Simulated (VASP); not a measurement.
# Rb2Lu2S3 (a cell with a defect) in VASP: single point with LDA

Aim: the single point of Rb2Lu2S3 (a cell with a defect) with LDA.

Everything below comes from runs of VASP 6.6.1. Logs are shortened: lines on timing, memory, paths and dates and some standing lists are left out, and cuts for length are marked.

## Step 1: The cell of the first run

The cell holds a defect, 7 atoms: a = 6.784 Å, b = 4.039 Å, c = 7.887 Å, α = 106.12°, β = 98.97°, γ = 89.99°.

## Step 2: Single point, LDA, non-collinear spin, zero start, spin-orbit coupling

Input file INCAR:

```
  ALGO = Normal
  EDIFF = 1E-7
  ENCUT = 520
  GGA = CA
  GGA_COMPAT = False
  ISIF = 2
  ISMEAR = -1
  LASPH = True
  LCHARG = True
  LORBIT = 11
  LORBMOM = True
  LREAL = False
  LSORBIT = True
  LVHAR = True
  LWAVE = False
  MAGMOM = 0 0 0 0 0 0 0 0 0 0 0 0 0 0 0 0 0 0 0 0 0
  NBANDS = 103
  NELM = 150
  PREC = Accurate
  SIGMA = 0.1
```

Input file KPOINTS:

```
Automatic mesh
0
Gamma
  2 4 2
  0.5 0.5 0.5
```

Input file POSCAR:

```
Rb2Lu2S3
1.0
    5.8745930000      3.3921250000     -0.0449970000
   -2.0190240000      3.4974790000     -0.0454030000
    0.0308000000     -2.4138720000      7.5086230000
Lu S Rb
2 3 2
Direct
    0.2381624752      0.7466622598      0.4843315883
    0.7641996039      0.2886691750      0.5190697597
    0.6239264341      0.8298237419      0.6964671558
    0.3771837642      0.1643049708      0.3404408607
    0.9024383029      0.6733847174      0.3113041769
   -0.0251176566      0.0170771612      0.9636106561
    0.5184667661      0.4527639844      0.9882829771
```

Potentials or basis: VASP PAW PBE potentials, release 64 (Lu, S, Rb_sv).

On the command line:

```console
> cat potpaw_PBE.64/Lu/POTCAR potpaw_PBE.64/S/POTCAR potpaw_PBE.64/Rb_sv/POTCAR > POTCAR
> mpirun -np 1 vasp_ncl > vasp.out
```

OUTCAR:

```text
EDIFF = 1E-7
   ENCUT = 520
   GGA = CA
   ISIF = 2
   ISMEAR = -1
   LASPH = True
   LORBIT = 11
   LREAL = False
   LSORBIT = True
   NELM = 150
   PREC = Accurate

 ion  position               nearest neighbor table
   1  0.238  0.747  0.484-   5 2.44   4 2.53   4 2.56   3 2.84   2 3.79   6 4.30   7 4.35   6 4.44
                             7 4.48   7 4.59   6 4.63
   2  0.764  0.289  0.519-   3 2.52   4 2.75   5 2.81   5 2.82   3 2.86   1 3.79   6 3.96   6 4.01
                             7 4.18   7 4.48   7 4.66   6 4.66
   3  0.624  0.830  0.696-   2 2.52   1 2.84   2 2.86   6 2.87   7 3.07   7 3.25
   4  0.377  0.164  0.340-   1 2.53   1 2.56   2 2.75   7 3.55   6 3.62   7 3.65
   5  0.902  0.673  0.311-   1 2.44   2 2.81   2 2.82   7 3.28   6 3.34   6 3.50
   6  0.975  0.017  0.964-   3 2.87   5 3.34   5 3.50   7 3.57   4 3.62   7 3.91   2 3.96   2 4.01
                             7 4.04   1 4.30   7 4.34   1 4.44   1 4.63   2 4.66
   7  0.518  0.453  0.988-   3 3.07   3 3.25   5 3.28   4 3.55   6 3.57   4 3.65   6 3.91   6 4.04
                             2 4.18   6 4.34   1 4.35   1 4.48   2 4.48   1 4.59   2 4.66

  LATTYP: Found a triclinic cell.
 ALAT       =     7.8871506914
 B/A-ratio  =     0.5120572747
 C/A-ratio  =     0.8601025625
 COS(alpha) =     0.0001819405
 COS(beta)  =     0.1559696772
 COS(gamma) =     0.2776942186

  Lattice vectors:

 A1 = (  -0.0308000000,   2.4138720000,  -7.5086230000)
 A2 = (  -2.0190240000,   3.4974790000,  -0.0454030000)
 A3 = (   5.8745930000,   3.3921250000,  -0.0449970000)

Analysis of symmetry for initial positions (statically):
=====================================================================
 Subroutine PRICEL returns:
 Original cell was already a primitive cell.

 Routine SETGRP: Setting up the symmetry group for a
 triclinic supercell.

 Subroutine GETGRP returns: Found  1 space group operations
 (whereof  1 operations were pure point group operations)
 out of a pool of  2 trial point group operations.

The static configuration has the point symmetry C_1 .

Analysis of symmetry for dynamics (positions and initial velocities):
=====================================================================
 Subroutine PRICEL returns:
 Original cell was already a primitive cell.

 Routine SETGRP: Setting up the symmetry group for a
 triclinic supercell.

 Subroutine GETGRP returns: Found  1 space group operations
 (whereof  1 operations were pure point group operations)
 out of a pool of  2 trial point group operations.

The dynamic configuration has the point symmetry C_1 .

Analysis of structural, dynamic, and magnetic symmetry:
=====================================================================
 Subroutine PRICEL returns:
 Original cell was already a primitive cell.

 Routine SETGRP: Setting up the symmetry group for a
 triclinic supercell.

 Subroutine GETGRP returns: Found  1 space group operations
 (whereof  1 operations were pure point group operations)
 out of a pool of  2 trial point group operations.

The overall configuration has the point symmetry C_1 .

 Subroutine INISYM returns: Found  1 space group operations
 (whereof  1 operations are pure point group operations),
 and found     1 'primitive' translations

----------------------------------------------------------------------------------------

[... 1773 lines left out ...]
  Direction    XX          YY          ZZ          XY          YZ          ZX
  --------------------------------------------------------------------------------------
  -------------------------------------------------------------------------------------
  Total       -0.2430532     -2.5900273     -0.2480235      0.9875416      2.4913918      0.6998514
  in kB       -1.9011026    -20.2585583     -1.9399787      7.7243081     19.4870555      5.4740660
  external PRESSURE =      -8.0332132 kB  Pullay stress =       0.0000000 kB

 VOLUME and BASIS-vectors are now :
 -----------------------------------------------------------------------------
  energy-cutoff  :      520.00
  volume of cell :      204.84
      direct lattice vectors                 reciprocal lattice vectors
     5.874593000  3.392125000 -0.044997000     0.127671152  0.074004023  0.023267111
    -2.019024000  3.497479000 -0.045403000    -0.123814001  0.215350229  0.069738667
     0.030800000 -2.413872000  7.508623000     0.000016420  0.001745660  0.133741339

 POSITION                                       TOTAL-FORCE (eV/Angst)
 -----------------------------------------------------------------------------------
     -0.09350      2.25020      3.59205         0.946474      0.368319      0.918180
      3.92252      2.34891      3.85001         0.163713     -0.605024     -1.051424
      2.01133      3.33754      5.16376        -0.786132      0.193870     -0.333607
      1.89455      1.03233      2.53181         0.568534      0.463700     -0.566436
      3.95147      4.66488      2.26629        -1.162486     -0.786281     -0.222161
      5.72224      1.04062      7.19075         0.756522      0.389277      0.899742
      2.16208      0.95665      7.37676        -0.486624     -0.023860      0.355705
 -----------------------------------------------------------------------------------
    total drift:                                0.000207      0.000310      0.001080

  FREE ENERGIE OF THE ION-ELECTRON SYSTEM (eV)
  ---------------------------------------------------
  free  energy   TOTEN  =       -37.7321320517 eV

  energy  without entropy=      -37.6847069977  energy(sigma->0) =      -37.70841952

 orbital moment (x)

 # of ion     p       d       f       tot
 ------------------------------------------------
  1        -0.000  -0.000  -0.000  -0.000
  2         0.000   0.000   0.000   0.000
  3        -0.000   0.000   0.000  -0.000
  4        -0.000   0.000   0.000  -0.000
  5         0.000   0.000   0.000   0.000
  6         0.000  -0.000   0.000   0.000
  7        -0.000  -0.000   0.000  -0.000
 ------------------------------------------------
            0.000   0.000  -0.000  -0.000

 orbital moment (y)

 # of ion     p       d       f       tot
 ------------------------------------------------
  1         0.000   0.000   0.000   0.000
  2        -0.000  -0.000  -0.000  -0.000
  3         0.000   0.000   0.000   0.000
  4        -0.000   0.000   0.000  -0.000
  5        -0.000   0.000   0.000  -0.000
  6        -0.000  -0.000   0.000  -0.000
  7         0.000   0.000   0.000   0.000
 ------------------------------------------------
            0.000  -0.000   0.000   0.000

 orbital moment (z)

 # of ion     p       d       f       tot
 ------------------------------------------------
  1         0.000  -0.000   0.000   0.000
  2         0.000  -0.000  -0.000  -0.000
  3         0.000   0.000   0.000   0.000
  4         0.000   0.000   0.000   0.000
  5        -0.000   0.000   0.000  -0.000
  6         0.000   0.000   0.000   0.000
  7        -0.000  -0.000   0.000  -0.000
 ------------------------------------------------
            0.000  -0.000   0.000  -0.000

 Spin-Orbit-Coupling matrix elements

 Ion:    1  E_soc:     -1.4153983
 l=   1
     0.0000000    -0.2277039    -0.2261986
    -0.2277039     0.0000000    -0.2271325
    -0.2261986    -0.2271325     0.0000000
 l=   2
     0.0000000    -0.0006607     0.0000000    -0.0007384    -0.0025151
    -0.0006607     0.0000000    -0.0016102    -0.0007097    -0.0007116
     0.0000000    -0.0016102     0.0000000    -0.0017515     0.0000000
    -0.0007384    -0.0007097    -0.0017515     0.0000000    -0.0007598
    -0.0025151    -0.0007116     0.0000000    -0.0007598     0.0000000
 l=   3
     0.0000000    -0.0006302     0.0000000     0.0000000     0.0000000    -0.0006316    -0.0037670
    -0.0006302     0.0000000    -0.0010111     0.0000000    -0.0010194    -0.0016550    -0.0006153
     0.0000000    -0.0010111     0.0000000    -0.0024115    -0.0003943    -0.0010019     0.0000000
     0.0000000     0.0000000    -0.0024115     0.0000000    -0.0024378     0.0000000     0.0000000
[... 109 lines left out ...]
 l=   2
     0.0000000    -0.0000009     0.0000000    -0.0000005     0.0000008
    -0.0000009     0.0000000    -0.0000024    -0.0000018    -0.0000008
     0.0000000    -0.0000024     0.0000000    -0.0000016     0.0000000
    -0.0000005    -0.0000018    -0.0000016     0.0000000    -0.0000004
     0.0000008    -0.0000008     0.0000000    -0.0000004     0.0000000
 l=   3
     0.0000000     0.0000000     0.0000000     0.0000000     0.0000000     0.0000000     0.0000000
     0.0000000     0.0000000     0.0000000     0.0000000     0.0000000     0.0000000     0.0000000
     0.0000000     0.0000000     0.0000000     0.0000000     0.0000000     0.0000000     0.0000000
     0.0000000     0.0000000     0.0000000     0.0000000     0.0000000     0.0000000     0.0000000
     0.0000000     0.0000000     0.0000000     0.0000000     0.0000000     0.0000000     0.0000000
     0.0000000     0.0000000     0.0000000     0.0000000     0.0000000     0.0000000     0.0000000
     0.0000000     0.0000000     0.0000000     0.0000000     0.0000000     0.0000000     0.0000000

 total charge

# of ion       s       p       d       f       tot
--------------------------------------------------
    1        2.269   6.102   0.888  14.025  23.283
    2        2.251   6.082   0.764  14.012  23.108
    3        1.317   2.439   0.000   0.000   3.757
    4        1.316   2.427   0.000   0.000   3.743
    5        1.318   2.423   0.000   0.000   3.741
    6        1.953   5.340   0.046   0.000   7.339
    7        1.943   5.347   0.039   0.000   7.330
--------------------------------------------------
tot         12.367  30.160   1.737  28.037  72.301

 magnetization (x)

# of ion       s       p       d       f       tot
--------------------------------------------------
    1        0.000   0.000  -0.000  -0.000   0.000
    2        0.000  -0.000  -0.000  -0.000  -0.000
    3        0.000   0.000   0.000   0.000   0.000
    4       -0.000   0.000   0.000   0.000   0.000
    5       -0.000  -0.000   0.000   0.000  -0.000
    6       -0.000  -0.000  -0.000   0.000  -0.000
    7       -0.000   0.000  -0.000   0.000  -0.000
--------------------------------------------------
tot         -0.000   0.000  -0.000  -0.000  -0.000

 magnetization (y)

# of ion       s       p       d       f       tot
--------------------------------------------------
    1        0.000   0.000  -0.000  -0.000  -0.000
    2       -0.000  -0.000  -0.000  -0.000  -0.000
    3       -0.000   0.000   0.000   0.000  -0.000
    4       -0.000  -0.000   0.000   0.000  -0.000
    5       -0.000  -0.000   0.000   0.000  -0.000
    6        0.000  -0.000  -0.000   0.000  -0.000
    7        0.000  -0.000   0.000   0.000  -0.000
--------------------------------------------------
tot         -0.000  -0.000  -0.000  -0.000  -0.000

 magnetization (z)

# of ion       s       p       d       f       tot
--------------------------------------------------
    1        0.000  -0.000  -0.000   0.000   0.000
    2       -0.000   0.000  -0.000   0.000   0.000
    3        0.000   0.000   0.000   0.000   0.000
    4        0.000   0.000   0.000   0.000   0.000
    5       -0.000  -0.000   0.000   0.000  -0.000
    6       -0.000  -0.000   0.000   0.000  -0.000
    7        0.000  -0.000  -0.000   0.000  -0.000
--------------------------------------------------
tot          0.000   0.000  -0.000   0.000   0.000
```

Run time: 9.1 min. Hardware: 1 thread of AMD EPYC 9R45 (Zen 5), shared host; peak memory 0.75 GiB.

What came out:

```
Free energy                                           : -37.7321 eV
Pressure                                              : -0.8 GPa
Largest force                                         : 1.421 eV/Å
Net moment                                            : 0.00 μB per cell
Valence electrons inside the program's atomic spheres : Lu 23.28, 23.11; S 3.76, 3.74; Rb 7.34, 7.33
```

Forces on the atoms (eV/Å):
```
Lu   0.946  0.368  0.918
Lu   0.164 -0.605 -1.051
S   -0.786  0.194 -0.334
S    0.569  0.464 -0.566
S   -1.162 -0.786 -0.222
Rb   0.757  0.389  0.900
Rb  -0.487 -0.024  0.356
```

Moments on the atoms (μB; x, y, z):
```
Lu  0.00 0.00 0.00
Lu  0.00 0.00 0.00
S   0.00 0.00 0.00
S   0.00 0.00 0.00
S   0.00 0.00 0.00
Rb  0.00 0.00 0.00
Rb  0.00 0.00 0.00
```

Caveat: the k points lie up to 0.47 Å⁻¹ apart; the PAW data sets were made with another functional, which shifts forces and pressure a little.
